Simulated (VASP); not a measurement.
# HC20 in VASP: notebook

Runs on HC20. Level: LDA. Tasks: single point.

All numbers are computed with VASP 6.6.1; they aren't measurements. Logs are shortened: lines on timing, memory, paths and dates and some standing lists are left out, and cuts for length are marked.

### 1 The cell of the first run

The cell holds a slab with vacuum, 42 atoms: a = 7.202 Å, b = 8.468 Å, c = 22.792 Å, α = 90.00°, β = 90.00°, γ = 113.08°.

### 2 Single point, LDA

INCAR reads:

```
SYSTEM = HC20
PREC = Accurate
ENCUT = 520
EDIFF = 1E-6
ISMEAR = 0
SIGMA = 0.05
LREAL = Auto
LASPH = .TRUE.
NELM = 60
ALGO = Normal
ISIF = 2
LWAVE = .FALSE.
LCHARG = .FALSE.
LDIPOL = .TRUE.
IDIPOL = 3
DIPOL = 0.5 0.5 0.290
NBANDS = 108
```

KPOINTS reads:

```
regular mesh
0
G
  4 4 1
  0 0 0
```

POSCAR reads:

```
HC20
1.0
    7.2015518731      0.0000000000      0.0000000000
   -3.3194130427      7.7907812636      0.0000000000
    0.0000000000      0.0000000000     22.7916832250
C H
40 2
Direct
    0.2501129010      0.1667043003      0.1755026147
    0.2501129010      0.6667043003      0.1755026147
    0.7501129009      0.1667043003      0.1755026147
    0.7501129009      0.6667043003      0.1755026147
    0.2498870990      0.3332956997      0.1755026147
    0.2498870990      0.8332956997      0.1755026147
    0.7498870990      0.3332956997      0.1755026147
    0.7498870990      0.8332956997      0.1755026147
    0.2501129010      0.4167043003      0.2291325538
    0.2501129010      0.9167043003      0.2291325538
    0.7501129009      0.4167043003      0.2291325538
    0.7501129009      0.9167043003      0.2291325538
    0.2498870990      0.0832956997      0.2291325538
    0.2498870991      0.5832956997      0.2291325538
    0.7498870990      0.0832956997      0.2291325538
    0.7498870990      0.5832956997      0.2291325538
    0.2500458055      0.1676520614      0.2827258575
    0.2500458055      0.6676520614      0.2827258575
    0.7500458055      0.1676520614      0.2827258575
    0.7500458055      0.6676520614      0.2827258575
    0.2499541945      0.3323479386      0.2827258575
    0.2499541945      0.8323479386      0.2827258575
    0.7499541945      0.3323479386      0.2827258575
    0.7499541945      0.8323479386      0.2827258575
    0.2500622594      0.4183368654      0.3365410697
    0.2500622594      0.9183368654      0.3365410697
    0.7500622594      0.4183368654      0.3365410697
    0.7500622594      0.9183368654      0.3365410697
    0.2499377406      0.0816631346      0.3365410697
    0.2499377406      0.5816631346      0.3365410697
    0.7499377406      0.0816631346      0.3365410697
    0.7499377406      0.5816631346      0.3365410697
    0.2501903787      0.1771682769      0.3857408485
    0.2501903787      0.6771682769      0.3857408485
    0.7501903787      0.1771682769      0.3857408485
    0.7501903787      0.6771682769      0.3857408485
    0.2498096213      0.3228317231      0.3857408485
    0.2498096213      0.8228317231      0.3857408485
    0.7498096213      0.3228317231      0.3857408485
    0.7498096213      0.8228317231      0.3857408485
    0.9998096213      0.1908714487      0.4616457293
    0.9998096213      0.4547919974      0.4616457293
```

Potentials or basis: VASP PAW LDA potentials, release 64 (C, H).

Run with:

```
> cat potpaw_LDA.64/C/POTCAR potpaw_LDA.64/H/POTCAR > POTCAR
> mpirun -np 1 vasp_std > vasp.out
```

OUTCAR:

```text
SYSTEM = HC20
   PREC = Accurate
   ENCUT = 520
   EDIFF = 1E-6
   ISMEAR = 0
   LREAL = Auto
   LASPH = .TRUE.
   NELM = 60
   ISIF = 2

 ion  position               nearest neighbor table
   1  0.250  0.167  0.176-   5 1.41  13 1.41
   2  0.250  0.667  0.176-   6 1.41  14 1.41
   3  0.750  0.167  0.176-   7 1.41  15 1.41
   4  0.750  0.667  0.176-   8 1.41  16 1.41
   5  0.250  0.333  0.176-   1 1.41   9 1.41
   6  0.250  0.833  0.176-   2 1.41  10 1.41
   7  0.750  0.333  0.176-   3 1.41  11 1.41
   8  0.750  0.833  0.176-   4 1.41  12 1.41
   9  0.250  0.417  0.229-  14 1.41   5 1.41  21 1.41
  10  0.250  0.917  0.229-  13 1.41   6 1.41  22 1.41
  11  0.750  0.417  0.229-  16 1.41   7 1.41  23 1.41
  12  0.750  0.917  0.229-  15 1.41   8 1.41  24 1.41
  13  0.250  0.083  0.229-  10 1.41   1 1.41  17 1.41
  14  0.250  0.583  0.229-   9 1.41   2 1.41  18 1.41
[... 16 lines left out ...]
  31  0.750  0.082  0.337-  35 1.38  28 1.38  19 1.43
  32  0.750  0.582  0.337-  36 1.38  27 1.38  20 1.43
  33  0.250  0.177  0.386-  37 1.23  29 1.38
  34  0.250  0.677  0.386-  38 1.23  30 1.38
  35  0.750  0.177  0.386-  39 1.23  31 1.38
  36  0.750  0.677  0.386-  40 1.23  32 1.38
  37  0.250  0.323  0.386-  33 1.23  25 1.38
  38  0.250  0.823  0.386-  34 1.23  26 1.38
  39  0.750  0.323  0.386-  35 1.23  27 1.38
  40  0.750  0.823  0.386-  36 1.23  28 1.38
  41  1.000  0.191  0.462-
  42  1.000  0.455  0.462-

  LATTYP: Found a simple monoclinic cell.
 ALAT       =     7.2015518731
 B/A-ratio  =     3.1648294182
 C/A-ratio  =     1.1759212235
 COS(beta)  =    -0.3919737412

  Lattice vectors:

 A1 = (   7.2015518731,   0.0000000000,   0.0000000000)
 A2 = (   0.0000000000,   0.0000000000, -22.7916832250)
 A3 = (  -3.3194130427,   7.7907812636,   0.0000000000)

Analysis of symmetry for initial positions (statically):
=====================================================================
 Subroutine PRICEL returns:
 Original cell was already a primitive cell.

 Routine SETGRP: Setting up the symmetry group for a
 simple monoclinic supercell.

 Subroutine GETGRP returns: Found  1 space group operations
 (whereof  1 operations were pure point group operations)
 out of a pool of  4 trial point group operations.

The static configuration has the point symmetry C_1 .

Analysis of symmetry for dynamics (positions and initial velocities):
=====================================================================
 Subroutine PRICEL returns:
 Original cell was already a primitive cell.

 Routine SETGRP: Setting up the symmetry group for a
 simple monoclinic supercell.

 Subroutine GETGRP returns: Found  1 space group operations
 (whereof  1 operations were pure point group operations)
 out of a pool of  4 trial point group operations.

The dynamic configuration has the point symmetry C_1 .

 Subroutine INISYM returns: Found  1 space group operations
 (whereof  1 operations are pure point group operations),
 and found     1 'primitive' translations

----------------------------------------------------------------------------------------

                                     Primitive cell

  volume of cell :    1278.7437

  direct lattice vectors                    reciprocal lattice vectors
     7.201551873  0.000000000  0.000000000     0.138858960  0.059163545  0.000000000
    -3.319413043  7.790781264  0.000000000     0.000000000  0.128356832  0.000000000
     0.000000000  0.000000000 22.791683225     0.000000000  0.000000000  0.043875654

  length of vectors
     7.201551873  8.468457690 22.791683225     0.150937523  0.128356832  0.043875654

  position of ions in fractional coordinates (direct lattice)
     0.250112901  0.166704300  0.175502615
     0.250112901  0.666704300  0.175502615
     0.750112901  0.166704300  0.175502615
     0.750112901  0.666704300  0.175502615
     0.249887099  0.333295700  0.175502615
     0.249887099  0.833295700  0.175502615
[... 34 lines left out ...]
     0.999809621  0.190871449  0.461645729
     0.999809621  0.454791997  0.461645729

[... 47 lines left out ...]
   LORBIT       =      0    0 simple, 1 ext, 2 COOP (PROOUT), +10 PAW based schemes
   GGA     = CA    functional components
   LHFCALC =     F    Hartree Fock is set to
   AEXX    =    0.0000 exact exchange contribution
   IVDW    =     0    specifies the selected vdW correction
   LEPSILON=     F    determine dielectric tensor
   LRPA    =     F    only Hartree local field effects (RPA)
 non-spin polarized calculation
 Gauss-broadening in eV      SIGMA  =   0.05
  energy-cutoff  :      520.00
  volume of cell :     1278.74
 maximum number of plane-waves:     34461
 NGX is ok and might be reduce to    54
   NGX = 27   NGY = 31   NGZ = 85

 dipolmoment           0.000000      0.000000      0.740558 electrons x Angstroem

 number of electron     162.0000011 magnetization

 dipolmoment           0.000000      0.000000     -0.161890 electrons x Angstroem

 Free energy of the ion-electron system (eV)
  ---------------------------------------------------
  ext. energy  EPLUGINS =         0.00000000
  ---------------------------------------------------
  free energy    TOTEN  =      -365.06142793 eV

  energy without entropy =     -365.04710417  energy(sigma->0) =     -365.05426605

 E-fermi :  -3.4981     XC(G=0):  -3.8539

 val. band max:       -3.5332951260   @ k =   0.2500   0.0000   0.0000
 cond. band min:      -3.4863696153   @ k =   0.0000   0.2500   0.0000
 fundamental gap:      0.0469255108
 Fermi energy:        -3.4981006191

 k-point     1 :       0.0000    0.0000    0.0000
  band No.  band energies     occupation
      1     -22.2084      2.00000
      2     -21.8757      2.00000
      3     -20.8177      2.00000
      4     -20.6590      2.00000
      5     -20.5476      2.00000
      6     -20.3911      2.00000
[... 85 lines left out ...]
     92      -1.5766      0.00000
     93      -1.1712      0.00000

 k-point     2 :       0.2500    0.0000    0.0000
  band No.  band energies     occupation
      1     -22.1639      2.00000
      2     -21.9261      2.00000
      3     -20.8221      2.00000
      4     -20.7081      2.00000
      5     -20.4969      2.00000
      6     -20.3841      2.00000
[... 853 lines left out ...]
     92      -0.8962      0.00000
     93      -0.5440      0.00000
 [bands above 93 left out]

------------------------ aborting loop because EDIFF is reached ----------------------------------------

 vacuum level on the upper side and lower side of the slab       (xc-potential included)        -0.370         0.135

  FORCE on cell =-STRESS in cart. coord.  units (eV):
  Direction    XX          YY          ZZ          XY          YZ          ZX
  --------------------------------------------------------------------------------------
  -------------------------------------------------------------------------------------
  Total       -2.5872825     -5.7449071    -10.1846468      0.8649000      0.7863060      0.3408108
  in kB       -3.2416859     -7.1979710    -12.7606574      1.0836599      0.9851870      0.4270123
  external PRESSURE =      -7.7334381 kB  Pullay stress =       0.0000000 kB

 VOLUME and BASIS-vectors are now :
 -----------------------------------------------------------------------------
  energy-cutoff  :      520.00
  volume of cell :     1278.74
      direct lattice vectors                 reciprocal lattice vectors
     7.201551873  0.000000000  0.000000000     0.138858960  0.059163545  0.000000000
    -3.319413043  7.790781264  0.000000000     0.000000000  0.128356832  0.000000000
     0.000000000  0.000000000 22.791683225     0.000000000  0.000000000  0.043875654

 POSITION                                       TOTAL-FORCE (eV/Angst)
 -----------------------------------------------------------------------------------
      1.24784      1.29876      4.00000        -2.639063      6.396749      1.097646
     -0.41187      5.19415      4.00000        -2.704333      6.273297      1.089537
      4.84862      1.29876      4.00000        -2.718509      6.343280      1.102986
      3.18891      5.19415      4.00000        -2.687849      6.393119      1.155190
      0.69323      2.59663      4.00000         2.646621     -6.360875      1.117522
     -0.96648      6.49202      4.00000         2.723689     -6.328705      1.107442
[... 34 lines left out ...]
      6.56660      1.48704     10.52168        -0.407838      1.149611     -0.508706
      5.69054      3.54318     10.52168         0.553952     -0.702100     -0.485361
 -----------------------------------------------------------------------------------
    total drift:                                0.000118     -0.000061     -0.043521

  FREE ENERGIE OF THE ION-ELECTRON SYSTEM (eV)
  ---------------------------------------------------
  free  energy   TOTEN  =      -365.0614279282 eV

  energy  without entropy=     -365.0471041706  energy(sigma->0) =     -365.05426605

 vacuum level on the upper side and lower side of the slab         2.539         3.058
```

Wall time 86 min (1 thread of Intel Xeon Platinum 8259CL at 2.50GHz (Skylake/Cascade Lake), shared host); peak memory 1.3 GiB.

Results:

| Property | Result |
| --- | --- |
| Free energy | -365.0614 eV |
| Largest force | 7.031 eV/Å |
| Band gap on the k mesh | zero (filled and empty bands overlap) |

Forces in eV/Å, atoms in the order of the input:
```
C   -2.639  6.397  1.098
C   -2.704  6.273  1.090
C   -2.719  6.343  1.103
C   -2.688  6.393  1.155
C    2.647 -6.361  1.118
C    2.724 -6.329  1.107
C    2.695 -6.349  1.090
C    2.679 -6.377  1.149
C   -0.125  0.405 -1.182
C   -0.161  0.378 -1.139
C   -0.128  0.355 -1.162
C   -0.147  0.366 -1.209
C    0.116 -0.370 -1.148
C    0.159 -0.377 -1.170
C    0.147 -0.343 -1.155
C    0.140 -0.386 -1.209
C   -0.081 -0.057 -0.073
C    0.022 -0.056  0.003
C    0.077  0.004 -0.124
C    0.014 -0.007  0.004
C   -0.017 -0.029  0.005
C   -0.075 -0.005 -0.068
C    0.066  0.045 -0.105
C    0.014  0.029  0.005
C   -0.082  0.157 -0.018
C    0.162 -0.089  0.072
C    0.018 -0.170 -0.068
C   -0.038 -0.058 -0.003
C    0.014  0.105 -0.029
C    0.097  0.001 -0.092
C   -0.188  0.168 -0.056
C   -0.078 -0.016  0.016
C    0.429 -0.850  0.212
C   -0.041 -0.886  0.475
C    0.682 -1.348  0.281
C    0.184 -0.378  0.125
C   -0.467  0.500  0.282
C   -0.332  0.756  0.137
C   -0.416  1.303  0.312
C   -0.105  0.414  0.167
H   -0.408  1.150 -0.509
H    0.554 -0.702 -0.485
```

Levels at points of the mesh, in eV from the Fermi level:
```tsv
k point	band 77	band 78	band 79	band 80	band 81	band 82	band 83	band 84	band 85	band 86
(0.00, 0.00, 0.00)	-0.92	-0.77	-0.45	-0.26	0.02	0.12	0.32	0.56	0.69	1.15
(0.50, 0.00, 0.00)	-0.98	-0.96	-0.30	-0.22	-0.04	0.15	0.26	0.38	1.02	1.11
(0.00, 0.50, 0.00)	-1.09	-1.09	-1.08	-1.07	-0.14	0.19	0.65	0.66	0.70	0.85
(0.50, 0.50, 0.00)	-1.19	-1.16	-0.77	-0.76	-0.10	0.14	0.52	0.68	0.80	0.85
```

(Part 1 of 2 ends here.)
